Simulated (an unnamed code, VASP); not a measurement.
# One calculation of TiAl2, two programs

The input INCAR:

```
SYSTEM = TiAl2
  PREC = Accurate
  ENCUT = 520
  EDIFF = 1E-6
  ISMEAR = 0
  SIGMA = 0.1
  LREAL = .FALSE.
  LASPH = .TRUE.
  NELM = 100
  ALGO = Normal
  ISIF = 2
  LWAVE = .FALSE.
  LCHARG = .FALSE.
  GGA = PS
  NBANDS = 27
```

Contents of KPOINTS:

```
Automatic mesh
0
G
  6 6 4
  0 0 0
```

File POSCAR:

```
TiAl2
1.0
    1.9795500000     -6.0472000000      0.0000000000
    1.9795500000      6.0472000000      0.0000000000
    0.0000000000      0.0000000000      4.0315000000
Ti Al
2 4
Direct
    0.6490000000      0.3510000000      0.0000000000
    0.3510000000      0.6490000000      0.0000000000
    0.0000000000      0.0000000000      0.0000000000
    0.8240000000      0.1760000000      0.5000000000
    0.1760000000      0.8240000000      0.5000000000
    0.5000000000      0.5000000000      0.5000000000
```

Input for the unnamed code:

```yaml
crystal:
  lattice:
    - [1.97955, -6.0472, 0.0]
    - [1.97955, 6.0472, 0.0]
    - [0.0, 0.0, 4.0315]
  atoms:
    - { symbol: Ti, position: [0.649, 0.351, 0.0] }
    - { symbol: Ti, position: [0.351, 0.649, 0.0] }
    - { symbol: Al, position: [0.0, 0.0, 0.0] }
    - { symbol: Al, position: [0.824, 0.176, 0.5] }
    - { symbol: Al, position: [0.176, 0.824, 0.5] }
    - { symbol: Al, position: [0.5, 0.5, 0.5] }
basis:
  ecutwfc: 420
kpoints:
  mp_grid: { grid: [6, 6, 4] }
hamiltonian:
  xc: pbesol
scf:
  occupations: { method: gaussian, width: 0.1 }
output:
  forces: true
  stress: true
  eigenvalues: true
```

Alike in both runs: task single point; functional PBEsol; k mesh 6 × 6 × 4; occupations gaussian, width 0.1 eV; no spin polarisation.

```csv
,VASP,unnamed code
version,VASP 6.6.1,unnamed code
potentials or method,"VASP PAW PBE potentials, release 64 (Ti_sv, Al)","scalar-relativistic, plane waves, PAW"
plane-wave cutoff (eV),520,420
valence electrons in the cell,36,36
```

```tsv
	VASP	unnamed code	unnamed code less VASP
gap on the k mesh at the Fermi level (eV)	none	none	-
pressure (GPa)	-2.7	-2.8	-0.08
traceless stress, the component that is largest in VASP (GPa)	1.55	1.55	+0.003
rms of the force components (eV/Å)	0.321	0.319	-0.0018
```

VASP's potentials were made for PBE, not for PBEsol. Atom by atom the forces differ by 0.002 eV/Å (rms over components). A gap of «none» marks a metal or a gap that the smearing closes.

The k mesh is coarse, so the values compare programs but aren't converged.

How long it took:

|  | unnamed code | VASP |
| --- | --- | --- |
| wall time | 2.8 s | not given |
| run on | 1 thread | 1 core |
| processor | Intel Xeon 6975P-C (Granite Rapids) | Intel Xeon Platinum 8259CL (Skylake/Cascade Lake) |
| launch command | `dft run input.yaml --threads 1 --pin off --max-ram 2560MiB --backend cpu --events-out ev --progress --plain --runs-dir out` | `mpirun -np 1 vasp_std > vasp.out` |

Each run was timed once on a host shared with other jobs, which can slow it. A run may also have computed things that aren't shown. The unnamed code was a development build. These times show the scale of the cost.
